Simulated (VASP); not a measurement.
# Rb (Pm-3m) in VASP: a series of runs

Runs on Rb. Level: PBEsol. Tasks: single point, relaxation of cell and atoms.

Everything below comes from runs of VASP 6.6.1. Logs are shortened: lines on timing, memory, paths and dates and some standing lists are left out, and cuts for length are marked.

### Step 1. The cell of the first run

Symmetry: Pm-3m, No. 221, cubic system. Conventional cell: a = 4.569 Å, b = 4.569 Å, c = 4.569 Å, α = 90.00°, β = 90.00°, γ = 90.00°.

This isn't the form of Rb at room conditions, which is bcc.

### Step 2. Single point, PBEsol

Contents of INCAR:

```
SYSTEM = Rb
PREC     = Accurate       ! precision mode
ENCUT    = 500            ! plane-wave cutoff, eV
EDIFF    = 1E-6           ! SCF threshold, eV
ISMEAR   = -1             ! smearing method
SIGMA    = 0.1            ! smearing width, eV
LREAL    = .False.        ! projectors in reciprocal space
LASPH    = .True.         ! aspherical terms in the spheres
NELM     = 120            ! most SCF steps
ALGO     = Normal         ! electronic algorithm
ISIF     = 2              ! what is computed and relaxed
LWAVE    = .False.        ! write WAVECAR
LCHARG   = .True.         ! write CHGCAR
GGA      = PS             ! functional
LELF     = .True.         ! ELF
LVHAR    = .True.       
NBANDS   = 10             ! bands
GGA_COMPAT= .False.
```

Contents of KPOINTS:

```
regular mesh
0
Gamma
  9 9 9
  0 0 0
```

Contents of POSCAR:

```
Rb
1.0
    4.5689605279      0.0000000000      0.0000000000
    0.0000000000      4.5689605279      0.0000000000
    0.0000000000      0.0000000000      4.5689605279
Rb
1
Direct
    0.0000000000      0.0000000000      0.0000000000
```

Potentials or basis: VASP PAW PBE potentials, release 64 (Rb_sv).

Started as:

```
$ cat potpaw_PBE.64/Rb_sv/POTCAR > POTCAR
$ mpirun -np 1 vasp_std > vasp.out
```

OUTCAR:

```text
SYSTEM = Rb
   PREC = Accurate
   ENCUT = 500
   EDIFF = 1E-6
   ISMEAR = -1
   LREAL = .False.
   LASPH = .True.
   NELM = 120
   ISIF = 2
   GGA = PS

 ion  position               nearest neighbor table
   1  0.000  0.000  0.000-

  LATTYP: Found a simple cubic cell.
 ALAT       =     4.5689605279

  Lattice vectors:

 A1 = (   4.5689605279,   0.0000000000,   0.0000000000)
 A2 = (   0.0000000000,   4.5689605279,   0.0000000000)
 A3 = (   0.0000000000,   0.0000000000,   4.5689605279)

Analysis of symmetry for initial positions (statically):
=====================================================================
 Subroutine PRICEL returns:
 Original cell was already a primitive cell.

 Routine SETGRP: Setting up the symmetry group for a
 simple cubic supercell.

 Subroutine GETGRP returns: Found 48 space group operations
 (whereof 48 operations were pure point group operations)
 out of a pool of 48 trial point group operations.

The static configuration has the point symmetry O_h .

Analysis of symmetry for dynamics (positions and initial velocities):
=====================================================================
 Subroutine PRICEL returns:
 Original cell was already a primitive cell.

 Routine SETGRP: Setting up the symmetry group for a
 simple cubic supercell.

 Subroutine GETGRP returns: Found 48 space group operations
 (whereof 48 operations were pure point group operations)
 out of a pool of 48 trial point group operations.

The dynamic configuration has the point symmetry O_h .

 Subroutine INISYM returns: Found 48 space group operations
 (whereof 48 operations are pure point group operations),
 and found     1 'primitive' translations

----------------------------------------------------------------------------------------

                                     Primitive cell

  volume of cell :      95.3789

  direct lattice vectors                    reciprocal lattice vectors
     4.568960528  0.000000000  0.000000000     0.218868164  0.000000000  0.000000000
     0.000000000  4.568960528  0.000000000     0.000000000  0.218868164  0.000000000
     0.000000000  0.000000000  4.568960528     0.000000000  0.000000000  0.218868164

  length of vectors
[... 80 lines left out ...]
   EDIFF  = 0.1E-05   stopping-criterion for ELM
   LREAL  =      F    real-space projection
   EDIFFG = 0.1E-04   stopping-criterion for IOM
   NSW    =      0    number of steps for IOM
   IBRION =     -1    ionic relax: 0-MD 1-quasi-New 2-CG
   NFREE  =      0    steps in history (QN), initial steepest desc. (CG)
   ISIF   =      2    stress and relaxation
   ISYM   =      2    0-nonsym 1-usesym 2-fastsym
   POTIM  = 0.5000    time-step for ionic-motion
   TEBEG  =    0.0;   TEEND  =   0.0 temperature during run
   PSTRESS=    0.0 pullay stress
   NELECT =       9.0000    total number of electrons
   NUPDOWN=      -1.0000    fix difference up-down
   EMIN   =  10.00;   EMAX   =-10.00  energy-range for DOS
   EFERMI =   0.00;   METHOD = LEGACY
   ISMEAR =    -1;   SIGMA  =   0.10  broadening in eV -4-tet -1-fermi 0-gaus
   EFERMI_NEDOS =   21; number of points for ismear=-14 and -15
   IALGO  =     38    algorithm
   IMIX   =      4    mixing-type and parameters
     AMIX     =   0.40;   BMIX     =  1.00
     AMIX_MAG =   1.60;   BMIX_MAG =  1.00
  volume/ion in A,a.u.               =      95.38       643.65
  Fermi-wavevector in a.u.,A,eV,Ry     =   0.745312  1.408436  7.557905  0.555490
  Thomas-Fermi vector in A             =   1.840870
   LORBIT       =      0    0 simple, 1 ext, 2 COOP (PROOUT), +10 PAW based schemes
   GGA     = PS    functional components
   LHFCALC =     F    Hartree Fock is set to
   AEXX    =    0.0000 exact exchange contribution
   IVDW    =     0    specifies the selected vdW correction
   LEPSILON=     F    determine dielectric tensor
   LRPA    =     F    only Hartree local field effects (RPA)
 non-spin polarized calculation
  energy-cutoff  :      500.00
  volume of cell :       95.38
 maximum number of plane-waves:      2469
 NGX is ok and might be reduce to    36

 number of electron       9.0000000 magnetization

 Free energy of the ion-electron system (eV)
  ---------------------------------------------------
  ext. energy  EPLUGINS =         0.00000000
  ---------------------------------------------------
  free energy    TOTEN  =        -0.93945653 eV

  energy without entropy =       -0.90970440  energy(sigma->0) =       -0.92458047

 E-fermi :  -0.1388     XC(G=0):  -5.3970

 val. band max:       -0.1687788755   @ k =   0.3333   0.3333   0.1111
 cond. band min:      -0.0941188958   @ k =   0.4444   0.2222   0.0000
 fundamental gap:      0.0746599796
 Fermi energy:        -0.1388266806

 k-point     1 :       0.0000    0.0000    0.0000
  band No.  band energies     occupation
      1     -29.1581      2.00000
      2     -13.1903      2.00000
      3     -13.1903      2.00000
      4     -13.1903      2.00000
      5      -2.0499      2.00000
      6       2.1904      0.00000
      7       2.1904      0.00000
      8       5.6689      0.00000
      9       5.6689      0.00000
     10       5.6701      0.00000
[... 287 lines left out ...]
 k-point    24 :       0.4444    0.3333    0.1111
  band No.  band energies     occupation
      1     -29.1489      2.00000
      2     -13.3046      2.00000
      3     -13.2735      2.00000
      4     -13.1857      2.00000
      5       0.3711      0.01213
      6       1.0586      0.00001
      7       2.2829      0.00000
      8       2.8544      0.00000
      9       4.1692      0.00000
     10       4.4164      0.00000

 [... further k-points ...]

------------------------ aborting loop because EDIFF is reached ----------------------------------------

  FORCE on cell =-STRESS in cart. coord.  units (eV):
  Direction    XX          YY          ZZ          XY          YZ          ZX
  --------------------------------------------------------------------------------------
  -------------------------------------------------------------------------------------
  Total       -0.0240840     -0.0240840     -0.0240840     -0.0000000     -0.0000000      0.0000000
  in kB       -0.4045633     -0.4045633     -0.4045633     -0.0000000     -0.0000000      0.0000000
  external PRESSURE =      -0.4045633 kB  Pullay stress =       0.0000000 kB

 VOLUME and BASIS-vectors are now :
 -----------------------------------------------------------------------------
  energy-cutoff  :      500.00
  volume of cell :       95.38
      direct lattice vectors                 reciprocal lattice vectors
     4.568960528  0.000000000  0.000000000     0.218868164  0.000000000  0.000000000
     0.000000000  4.568960528  0.000000000     0.000000000  0.218868164  0.000000000
     0.000000000  0.000000000  4.568960528     0.000000000  0.000000000  0.218868164

 POSITION                                       TOTAL-FORCE (eV/Angst)
 -----------------------------------------------------------------------------------
      0.00000      0.00000      0.00000         0.000000      0.000000      0.000000
 -----------------------------------------------------------------------------------
    total drift:                                0.000000      0.000000     -0.000000

  FREE ENERGIE OF THE ION-ELECTRON SYSTEM (eV)
  ---------------------------------------------------
  free  energy   TOTEN  =        -0.9394565337 eV

  energy  without entropy=       -0.9097044048  energy(sigma->0) =       -0.92458047
```

OSZICAR:

```text
N       E                     dE             d eps       ncg     rms          rms(c)
DAV:   1     0.454002108210E+02    0.45400E+02   -0.32705E+03   700   0.650E+02
DAV:   2     0.222567256526E+01   -0.43175E+02   -0.42351E+02   800   0.123E+02
DAV:   3    -0.778476219777E+00   -0.30041E+01   -0.29966E+01   862   0.339E+01
DAV:   4    -0.938177077302E+00   -0.15970E+00   -0.15916E+00  1024   0.675E+00
DAV:   5    -0.941718477764E+00   -0.35414E-02   -0.35408E-02   958   0.844E-01    0.987E-01
DAV:   6    -0.940161687194E+00    0.15568E-02   -0.27745E-03   920   0.290E-01    0.605E-01
DAV:   7    -0.939423464023E+00    0.73822E-03   -0.46814E-03   924   0.362E-01    0.600E-02
DAV:   8    -0.939449855850E+00   -0.26392E-04   -0.22957E-04   956   0.114E-01    0.245E-02
DAV:   9    -0.939457340732E+00   -0.74849E-05   -0.10894E-05   988   0.262E-02    0.754E-03
DAV:  10    -0.939456533712E+00    0.80702E-06   -0.64247E-06   946   0.137E-02
   1 F= -.93945653E+00 E0= -.92458047E+00  d E =-.297521E-01
```

Wall time 22 s (1 thread of Intel Xeon 8481C, shared host); peak memory 0.2 GiB.

What came out:

```
Free energy            : -0.9395 eV
Pressure               : 0.0 GPa
Band gap on the k mesh : zero (an odd number of electrons rules out a gap without spin polarisation)
```

Levels at points of the mesh, in eV from the Fermi level:
```tsv
k point	band 1	band 2	band 3	band 4	band 5	band 6	band 7	band 8	band 9	band 10
(0.00, 0.00, 0.00)	-29.02	-13.05	-13.05	-13.05	-1.91	2.33	2.33	5.81	5.81	5.81
```

Caveat: the PAW data sets were made with another functional, which shifts forces and pressure a little.

### Step 3. Relaxation of cell and atoms, PBEsol, target pressure -0.043 GPa, at which the enthalpy is minimised

Contents of INCAR:

```
SYSTEM = Rb
PREC = Accurate
ENCUT = 500
EDIFF = 1E-7
ISMEAR = -1
SIGMA = 0.1
LREAL = .False.
LASPH = .True.
NELM = 120
ALGO = Normal
ISIF = 3
LWAVE = .False.
LCHARG = .False.
GGA = PS
IBRION = 2
NSW = 60
EDIFFG = -0.005
PSTRESS = -0.42999999999999994
GGA_COMPAT = .False.
NELMIN = 4
```

Contents of KPOINTS:

```
Automatic mesh
0
Gamma
  9 9 9
  0 0 0
```

POSCAR is that of step 2.

Potentials or basis: VASP PAW PBE potentials, release 64 (Rb_sv).

Started as:

```
$ cat potpaw_PBE.64/Rb_sv/POTCAR > POTCAR
$ mpirun -np 1 vasp_std > vasp.out
```

It took 14 s on 1 thread of Intel Xeon 8481C, shared host; peak memory 0.2 GiB.

Results (log left out):

| Property | Result |
| --- | --- |
| Free energy | -0.9395 eV |
| Pressure after relaxing | 0.0 GPa |
| Band gap on the k mesh | zero (an odd number of electrons rules out a gap without spin polarisation) |

Final structure:
```
Rb
1.0
     4.56896    0.00000    0.00000
     0.00000    4.56896    0.00000
     0.00000    0.00000    4.56896
Rb
1
Direct
  0.00000 0.00000 0.00000
```

Levels at points of the mesh, in eV from the Fermi level:
| k point | band 2 | band 3 | band 4 | band 5 | band 6 | band 7 | band 8 |
| --- | --- | --- | --- | --- | --- | --- | --- |
| (0.00, 0.00, 0.00) | -13.05 | -13.05 | -13.05 | -1.91 | 2.33 | 2.33 | 5.81 |

Caveat: the cell is relaxed towards a set pressure, so the run minimises the enthalpy, not the energy; the PAW data sets were made with another functional, which shifts forces and pressure a little.

The gap in the log of VASP goes by the Fermi energy; the results here count the filled bands.